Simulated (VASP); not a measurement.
# Sn4S8F (a cell with a defect) in VASP: single point with PBE+D3(BJ)

Aim: the single point of Sn4S8F (a cell with a defect) with PBE+D3(BJ).

All numbers are computed with VASP 6.6.1; they aren't measurements. Logs are shortened: lines on timing, memory, paths and dates and some standing lists are left out, and cuts for length are marked.

**1. The cell of the first run**

The cell holds a defect, 13 atoms: a = 7.210 Å, b = 6.244 Å, c = 5.460 Å, α = 90.00°, β = 90.00°, γ = 90.00°.

**2. Single point, PBE+D3(BJ), collinear spin, zero start**

INCAR

```
PREC = Accurate
ENCUT = 520
EDIFF = 1E-6
ISMEAR = 0
SIGMA = 0.05
LREAL = False
LASPH = True
NELM = 150
ALGO = Normal
ISIF = 2
LWAVE = False
LCHARG = True
ISPIN = 2
MAGMOM = 0 0 0 0 0 0 0 0 0 0 0 0 0
LORBIT = 11
GGA = PE
IVDW = 12
LELF = True
LVHAR = True
NBANDS = 72
```

KPOINTS

```
regular mesh
0
Gamma
  2 2 3
```

POSCAR

```
Sn4S8F
1.0
   -3.6050000000     -6.2440430000      0.0000000000
    5.4075000000     -3.1220220000      0.0000000000
    0.0000000000      0.0000000000      5.4600000000
Sn S F
4 8 1
Direct
    0.7571501631      0.4916326099      0.0113996337
    0.4954321588     -0.0018855418     -0.0049888278
    0.2440152744      0.4921512833      0.0113300366
   -0.0010949913     -0.0098192221     -0.0916589744
    0.5011656143      0.6550243254      0.7544617216
    0.5001114719      0.3253469914      0.2715677656
    0.2629272594      0.1669081405      0.7035307692
    0.1909788411      0.8298153901      0.2521291209
    0.0013534122      0.6258217385      0.7037749084
    0.0005506243      0.2900824781      0.2454496337
    0.7329880427      0.1646074700      0.7067435897
    0.8184136694      0.8254944573      0.2551362637
    0.5069246840      0.8155392484      0.3149963370
```

Potentials or basis: VASP PAW PBE potentials, release 64 (Sn_d, S, F).

Started as:

```sh
cat potpaw_PBE.64/Sn_d/POTCAR potpaw_PBE.64/S/POTCAR potpaw_PBE.64/F/POTCAR > POTCAR
mpirun -np 1 vasp_std > vasp.out
```

OUTCAR:

```text
PREC = Accurate
   ENCUT = 520
   EDIFF = 1E-6
   ISMEAR = 0
   LREAL = False
   LASPH = True
   NELM = 150
   ISIF = 2
   ISPIN = 2
   LORBIT = 11
   GGA = PE
   IVDW = 12
 IVDW          = 12

 ion  position               nearest neighbor table
   1  0.757  0.492  0.011-  10 2.51  12 2.51   5 2.53   6 2.56   9 2.57  11 2.64   3 3.51   4 3.61
                             2 3.61   4 3.63   2 3.68   3 3.70
   2  0.495  0.998  0.995-  13 2.09   5 2.51   7 2.54   6 2.54  11 2.55   8 2.81  12 2.93   3 3.58
                             4 3.61   1 3.61   3 3.64   4 3.66   1 3.68
   3  0.244  0.492  0.011-  10 2.51   8 2.51   5 2.54   6 2.55   9 2.56   7 2.64   1 3.51   2 3.58
                             4 3.62   4 3.64   2 3.64   1 3.70
   4  0.999  0.990  0.908-  11 2.46   7 2.47  12 2.52   9 2.53   8 2.54  10 2.63   2 3.61   1 3.61
                             3 3.62   1 3.63   3 3.64   2 3.66
   5  0.501  0.655  0.754-   2 2.51   1 2.53   3 2.54
   6  0.500  0.325  0.272-   2 2.54   3 2.55   1 2.56
   7  0.263  0.167  0.704-   4 2.47   2 2.54   3 2.64
   8  0.191  0.830  0.252-  13 2.31   3 2.51   4 2.54  12 2.69   2 2.81
   9  0.001  0.626  0.704-   4 2.53   3 2.56   1 2.57
  10  0.001  0.290  0.245-   1 2.51   3 2.51   4 2.63
  11  0.733  0.165  0.707-   4 2.46   2 2.55   1 2.64
  12  0.818  0.825  0.255-  13 2.27   1 2.51   4 2.52   8 2.69   2 2.93
  13  0.507  0.816  0.315-   2 2.09  12 2.27   8 2.31

  LATTYP: Found a simple orthorhombic cell.
 ALAT       =     5.4600000000
 B/A-ratio  =     1.1435976870
 C/A-ratio  =     1.3205127949

  Lattice vectors:

 A1 = (   0.0000000000,   0.0000000000,  -5.4600000000)
 A2 = (   5.4075000000,  -3.1220220000,   0.0000000000)
 A3 = (  -3.6050000000,  -6.2440430000,   0.0000000000)

Analysis of symmetry for initial positions (statically):
=====================================================================
 Subroutine PRICEL returns:
 Original cell was already a primitive cell.

 Routine SETGRP: Setting up the symmetry group for a
 simple orthorhombic supercell.

 Subroutine GETGRP returns: Found  1 space group operations
 (whereof  1 operations were pure point group operations)
 out of a pool of  8 trial point group operations.

The static configuration has the point symmetry C_1 .

Analysis of symmetry for dynamics (positions and initial velocities):
=====================================================================
 Subroutine PRICEL returns:
 Original cell was already a primitive cell.

 Routine SETGRP: Setting up the symmetry group for a
 simple orthorhombic supercell.

 Subroutine GETGRP returns: Found  1 space group operations
 (whereof  1 operations were pure point group operations)
 out of a pool of  8 trial point group operations.

The dynamic configuration has the point symmetry C_1 .

Analysis of structural, dynamic, and magnetic symmetry:
=====================================================================
 Subroutine PRICEL returns:
 Original cell was already a primitive cell.

 Routine SETGRP: Setting up the symmetry group for a
 simple orthorhombic supercell.

 Subroutine GETGRP returns: Found  1 space group operations
 (whereof  1 operations were pure point group operations)
 out of a pool of  8 trial point group operations.

The overall configuration has the point symmetry C_1 .

 Subroutine INISYM returns: Found  1 space group operations
 (whereof  1 operations are pure point group operations),
 and found     1 'primitive' translations

----------------------------------------------------------------------------------------

                                     Primitive cell

  volume of cell :     245.8068

  direct lattice vectors                    reciprocal lattice vectors
    -3.605000000 -6.244043000  0.000000000    -0.069348136 -0.120114479  0.000000000
     5.407500000 -3.122022000  0.000000000     0.138696250 -0.080076319  0.000000000
[... 89 lines left out ...]
   NELM   =    150;   NELMIN=  2; NELMDL= -5     # of ELM steps
   EDIFF  = 0.1E-05   stopping-criterion for ELM
   LREAL  =      F    real-space projection
   EDIFFG = 0.1E-04   stopping-criterion for IOM
   NSW    =      0    number of steps for IOM
   IBRION =     -1    ionic relax: 0-MD 1-quasi-New 2-CG
   NFREE  =      0    steps in history (QN), initial steepest desc. (CG)
   ISIF   =      2    stress and relaxation
   ISYM   =      2    0-nonsym 1-usesym 2-fastsym
   POTIM  = 0.5000    time-step for ionic-motion
   TEBEG  =    0.0;   TEEND  =   0.0 temperature during run
   PSTRESS=    0.0 pullay stress
   NELECT =     111.0000    total number of electrons
   NUPDOWN=      -1.0000    fix difference up-down
   EMIN   =  10.00;   EMAX   =-10.00  energy-range for DOS
   EFERMI =   0.00;   METHOD = LEGACY
   ISMEAR =     0;   SIGMA  =   0.05  broadening in eV -4-tet -1-fermi 0-gaus
   EFERMI_NEDOS =   21; number of points for ismear=-14 and -15
   IALGO  =     38    algorithm
   IMIX   =      4    mixing-type and parameters
     AMIX     =   0.40;   BMIX     =  1.00
     AMIX_MAG =   1.60;   BMIX_MAG =  1.00
  volume/ion in A,a.u.               =      18.91       127.60
  Fermi-wavevector in a.u.,A,eV,Ry     =   1.255985  2.373468 21.463178  1.577499
  Thomas-Fermi vector in A             =   2.389715
   LORBIT       =     11    0 simple, 1 ext, 2 COOP (PROOUT), +10 PAW based schemes
   GGA     = PE    functional components
   LHFCALC =     F    Hartree Fock is set to
   AEXX    =    0.0000 exact exchange contribution
   IVDW    =    12    specifies the selected vdW correction
   LEPSILON=     F    determine dielectric tensor
   LRPA    =     F    only Hartree local field effects (RPA)
 spin polarized calculation
 Gauss-broadening in eV      SIGMA  =   0.05
  energy-cutoff  :      520.00
  volume of cell :      245.81
 maximum number of plane-waves:      6653
 NGX is ok and might be reduce to    54
   NGX = 27   NGY = 23   NGZ = 21

 number of electron     110.9999988 magnetization      -0.0000000

 number of electron     110.9999988 magnetization       0.0000000

 Free energy of the ion-electron system (eV)
  ---------------------------------------------------
  ext. energy  EPLUGINS =         0.00000000
  ---------------------------------------------------
  free energy    TOTEN  =       -53.43989386 eV

  energy without entropy =      -53.43989386  energy(sigma->0) =      -53.43989386

 E-fermi :   7.3628     XC(G=0): -10.4008

 val. band max:        7.1101166956   @ k =   0.5000   0.5000   0.0000
 cond. band min:       7.6109953485   @ k =   0.0000   0.5000   0.3333
 fundamental gap:      0.5008786529
 Fermi energy:         7.3627524374

 spin component 1

 k-point     1 :       0.0000    0.0000    0.0000
  band No.  band energies     occupation
      1     -16.7407      1.00000
      2     -14.9436      1.00000
      3     -14.9267      1.00000
      4     -14.8647      1.00000
      5     -14.8527      1.00000
      6     -14.8399      1.00000
[... 549 lines left out ...]
     66      12.2155      0.00000
     67      12.3005      0.00000
 Fermi energy:         7.3627524374

 spin component 2

 k-point     1 :       0.0000    0.0000    0.0000
  band No.  band energies     occupation
      1     -16.7407      1.00000
      2     -14.9436      1.00000
      3     -14.9266      1.00000
      4     -14.8647      1.00000
      5     -14.8527      1.00000
      6     -14.8399      1.00000
[... 549 lines left out ...]
     66      12.2155      0.00000
     67      12.3005      0.00000
 [bands above 67 left out]

------------------------ aborting loop because EDIFF is reached ----------------------------------------

 Edisp (eV)   -4.54947

 E8    (eV) :    -1.8445

  FORCE on cell =-STRESS in cart. coord.  units (eV):
  Direction    XX          YY          ZZ          XY          YZ          ZX
  --------------------------------------------------------------------------------------
  -------------------------------------------------------------------------------------
  Total      11.56845    12.99228    10.62298     2.07434     1.38214    -2.66132
  in kB      75.40358    84.68413    69.24098    13.52063     9.00886   -17.34656
  external pressure =       76.44 kB  Pullay stress =        0.00 kB

 VOLUME and BASIS-vectors are now :
 -----------------------------------------------------------------------------
  energy-cutoff  :      520.00
  volume of cell :      245.81
      direct lattice vectors                 reciprocal lattice vectors
    -3.605000000 -6.244043000  0.000000000    -0.069348136 -0.120114479  0.000000000
     5.407500000 -3.122022000  0.000000000     0.138696250 -0.080076319  0.000000000
     0.000000000  0.000000000  5.460000000     0.000000000  0.000000000  0.183150183

 POSITION                                       TOTAL-FORCE (eV/Angst)
 -----------------------------------------------------------------------------------
     -0.07102     -6.26257      0.06224         0.009781     -0.010067     -0.004792
      3.61127     -6.20964      5.43276         0.043589     -0.031671     -0.097354
      1.78163     -3.06015      0.06186         0.014224     -0.007823     -0.007619
      1.75335     -9.32857      4.95954         0.003157      0.004288     -0.011031
      1.73534     -5.17430      4.11936         0.000771      0.006554      0.017403
     -0.04359     -4.13846      1.48276        -0.018244      0.012894     -0.014302
     -0.04530     -2.16282      3.84128        -0.020093      0.017190      0.005555
      3.79875     -3.78318      1.37663        -0.022935     -0.004785      0.008319
      3.37925     -1.96228      3.84261         0.017341     -0.021680      0.019099
      1.56664     -0.90908      1.34016         0.023548     -0.012124      0.004000
     -1.75231     -5.09072      3.85882        -0.007016     -0.000707      0.003586
      1.51348     -7.68742      1.39304        -0.003482      0.020871      0.014638
      2.58256     -5.71139      1.71988        -0.040640      0.027062      0.062498
 -----------------------------------------------------------------------------------
    total drift:                                0.000758     -0.000285     -0.000158

  FREE ENERGIE OF THE ION-ELECTRON SYSTEM (eV)
  ---------------------------------------------------
  free  energy   TOTEN  =       -57.9893590934 eV

  energy  without entropy=      -57.9893590934  energy(sigma->0) =      -57.98935909

 total charge

# of ion       s       p       d       tot
------------------------------------------
    1        1.029   1.075  10.159  12.263
    2        1.038   1.005  10.163  12.206
    3        1.030   1.077  10.159  12.266
    4        1.038   1.117  10.169  12.324
    5        1.372   2.353   0.000   3.726
    6        1.372   2.341   0.000   3.712
    7        1.372   2.342   0.000   3.715
    8        1.394   2.279   0.000   3.673
    9        1.372   2.342   0.000   3.714
   10        1.367   2.363   0.000   3.731
   11        1.372   2.343   0.000   3.714
   12        1.395   2.275   0.000   3.671
   13        1.769   4.287   0.000   6.056
--------------------------------------------------
tot         16.921  27.201  40.649  84.771

 magnetization (x)

# of ion       s       p       d       tot
------------------------------------------
    1       -0.000  -0.000  -0.000  -0.000
    2       -0.000  -0.000   0.000   0.000
    3       -0.000   0.000  -0.000  -0.000
    4       -0.000  -0.000  -0.000  -0.000
    5        0.000   0.000   0.000   0.000
    6        0.000   0.000   0.000   0.000
    7        0.000   0.000   0.000   0.000
    8        0.000   0.000   0.000   0.000
    9        0.000   0.000   0.000   0.000
   10        0.000   0.000   0.000   0.000
   11        0.000   0.000   0.000   0.000
   12        0.000   0.000   0.000   0.000
   13        0.000   0.000   0.000   0.000
--------------------------------------------------
tot          0.000   0.000  -0.000   0.000
```

It took 6.8 min on 1 thread of Oxide Virtual Turin-like, shared host; peak memory 0.46 GiB.

Results:

* Free energy: -57.9894 eV
* Pressure: 7.6 GPa
* Largest force: 0.111 eV/Å
* Net moment: 0.00 μB per cell
* Valence electrons inside the program's atomic spheres: Sn 12.26, 12.21, 12.27, 12.32; S 3.73, 3.71, 3.67; F 6.06
* Dispersion energy per atom: -0.350 eV

Forces in eV/Å, atoms in the order of the input:
```
Sn   0.010 -0.010 -0.005
Sn   0.044 -0.032 -0.097
Sn   0.014 -0.008 -0.008
Sn   0.003  0.004 -0.011
S    0.001  0.007  0.017
S   -0.018  0.013 -0.014
S   -0.020  0.017  0.006
S   -0.023 -0.005  0.008
S    0.017 -0.022  0.019
S    0.024 -0.012  0.004
S   -0.007 -0.001  0.004
S   -0.003  0.021  0.015
F   -0.041  0.027  0.062
```

Stress tensor (GPa, compression positive):
```
 7.54  1.35 -1.73
 1.35  8.47  0.90
-1.73  0.90  6.92
```

Caveat: the k points lie up to 0.50 Å⁻¹ apart; spin-orbit coupling is left out, which moves the levels of the heavy elements.
